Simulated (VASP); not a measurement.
Here is a VASP 6.6.1 calculation.

INCAR

```
SYSTEM = I
  ALGO = Normal
  DIPOL = 0.5 0.5 0.294
  EDIFF = 1E-6
  ENCUT = 400
  GGA = PE
  GGA_COMPAT = .False.
  IDIPOL = 3
  ISIF = 2
  ISMEAR = 0
  LASPH = .True.
  LCHARG = .False.
  LDIPOL = .True.
  LREAL = .False.
  LWAVE = .False.
  NBANDS = 10
  NELM = 120
  NELMDL = -8
  PREC = Accurate
  SIGMA = 0.1
```

The input KPOINTS:

```
k-points
0
Gamma
  6 6 1
  0 0 0
```

Contents of POSCAR:

```
I
1.0
    2.2428340541     -2.2428340541      0.0000000000
    2.2428340541      2.2428340541      0.0000000000
    0.0000000000      0.0000000000     23.8000000000
I
1
Direct
    0.0000000000      0.0000000000      0.2941176471
```

Potentials or basis: VASP PAW PBE potentials, release 64 (I).

The run is started by

```bash
$ cat potpaw_PBE.64/I/POTCAR > POTCAR
$ mpirun -np 1 vasp_std > vasp.out
```

Problem. Estimate the band gap on the k mesh.

Solution. Zero (an odd number of electrons rules out a gap without spin polarisation).

Caveat: spin-orbit coupling is left out, which moves the levels of the heavy elements; an odd number of electrons without spin polarisation forces a metal; a magnetic or distorted state may lie lower.

Run time: the PBE single point behind this took 38 s (wall time) on one MPI rank of Intel Xeon 8481C. The host was shared with other jobs.
